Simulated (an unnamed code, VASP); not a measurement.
# ZnS: VASP beside the unnamed code

```
CELL_PARAMETERS angstrom
3.80672 0.00000 0.00000
-1.90336 3.29672 0.00000
0.00000 0.00000 12.49147
ATOMIC_POSITIONS crystal
Zn 0.33320 0.66667 0.00269
Zn 0.33347 0.66667 0.50269
Zn 0.66377 0.33333 0.25269
Zn 0.66956 0.33333 0.75269
S 0.33990 0.66667 0.18981
S 0.32677 0.66667 0.68981
S 0.66667 0.33333 0.43981
S 0.66667 0.33333 0.93981
```

Change from the starting cell: mode 16 (277.6 1/cm) frozen in, largest displacement +0.025 Å.

Alike in both runs: task single point; functional r2SCAN; k mesh 6 × 6 × 2; occupations gaussian, width 0.05 eV; no spin polarisation.

|  | VASP | unnamed code |
| --- | --- | --- |
| version | VASP 6.6.1 | unnamed code |
| potentials or method | VASP PAW PBE potentials, release 64 (Zn, S) | scalar-relativistic, plane waves, PAW |
| plane-wave cutoff (eV) | 520 | 500 |
| valence electrons in the cell | 72 | 72 |

```tsv
	VASP	unnamed code	unnamed code less VASP
gap on the k mesh at the Fermi level (eV)	2.78	2.78	-0.010
least direct gap on the mesh (eV)	2.78	2.78	-0.010
pressure (GPa)	0.0	0.0	-0.05
rms of the force components (eV/Å)	0.091	0.089	-0.0022
```

VASP's potentials were made for PBE, not for r2SCAN. Atom by atom the forces differ by 0.004 eV/Å (rms over components). With one functional, cell and mesh, what is left measures potentials, basis and numerics.

Cost of the runs:

- unnamed code: 25 s of wall time on 2 threads of an Arm Neoverse V2, started by `dft run input.yaml --threads 2 --pin off --max-ram 5120MiB --backend cpu --events-out ev --progress --plain --runs-dir out`.

Each run was timed once on a host shared with other jobs, which can slow it. A run may also have computed things that aren't shown. The unnamed code was a development build.
